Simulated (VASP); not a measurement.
Here is a VASP 6.6.1 calculation.

The input INCAR:

```
SYSTEM = AlN
  ALGO = Normal
  EDIFF = 1E-7
  EDIFFG = -0.002
  ENCUT = 520
  GGA = PS
  GGA_COMPAT = .False.
  IBRION = 2
  ISIF = 2
  ISMEAR = 0
  LASPH = .True.
  LCHARG = .False.
  LREAL = .False.
  LWAVE = .False.
  NELM = 120
  NELMIN = 4
  NSW = 60
  PREC = Accurate
  SIGMA = 0.02
```

The input KPOINTS:

```
k-points
0
Gamma
  9 9 4
  0 0 0
```

The input POSCAR:

```
AlN
1.0
    3.1449155735      0.0000000000      0.0000000000
   -1.5724577868      2.7235767794      0.0000000000
    0.0000000000      0.0000000000      4.9525117870
Al N
2 2
Direct
    0.3333333333      0.6666666667     -0.0015228354
    0.6666666667      0.3333333333      0.4984771646
    0.3333333333      0.6666666667      0.3835228354
    0.6666666667      0.3333333333      0.8835228354
```

Potentials or basis: VASP PAW PBE potentials, release 64 (Al, N).

Command:

```console
$ cat potpaw_PBE.64/Al/POTCAR potpaw_PBE.64/N/POTCAR > POTCAR
$ mpirun -np 1 vasp_std > vasp.out
```

(1) Predict the band gap on the k mesh.

Results:

(1) 3.91 eV.

Caveat: the cell differs from its parent crystal (strained cell).

The PBEsol relaxation behind this (4 atoms in its input) needed 22 s (wall time) on one MPI rank of Intel Xeon 8259CL. The host was shared with other jobs, which can slow a run.
